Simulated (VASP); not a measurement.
The system is Ir.

```
Ir
1.0
     2.75138    0.00000    0.00000
    -1.37569    2.38276    0.00000
     0.00000    0.00000    4.46229
Ir
2
Cartesian
  1.3757 0.7943 3.3467
  0.0000 1.5885 1.1156
```

This isn't the form of Ir at room conditions, which is fcc.

Base run:

```yaml
Program: VASP 6.6.1
Functional: PBEsol
Potentials_or_basis: VASP PAW PBE potentials, release 64 (Ir)
Cutoff: 500 eV
k_mesh: 11 × 11 × 6
Occupations: fermi-dirac, width 0.15 eV
Spin: no spin polarisation
```

Its results: band gap on the k mesh zero (bands 9 and 10 overlap by 3.09 eV); pressure -10.8 GPa.

Question: The run is repeated on the same cell with these changes: occupations from fermi-dirac, width 0.15 eV to fermi-dirac, width 0.25 eV. What comes out?

Answer: Band gap on the k mesh zero (bands 9 and 10 overlap by 3.10 eV); pressure -9.4 GPa.

Caveats: the cell stands under tension; the PAW data sets were made with another functional, which shifts forces and pressure a little; spin-orbit coupling is left out, which moves the levels of the heavy elements; so wide a smearing shifts energies and pressures (at least some runs).

Two timed runs behind this (PBEsol single point; inputs of 2 atoms) took 18 s of wall time each, on one MPI rank of Intel Xeon Platinum 8259CL (Skylake/Cascade Lake). Launch command: `mpirun -np 1 vasp_std > vasp.out`. The hosts were shared with other jobs.
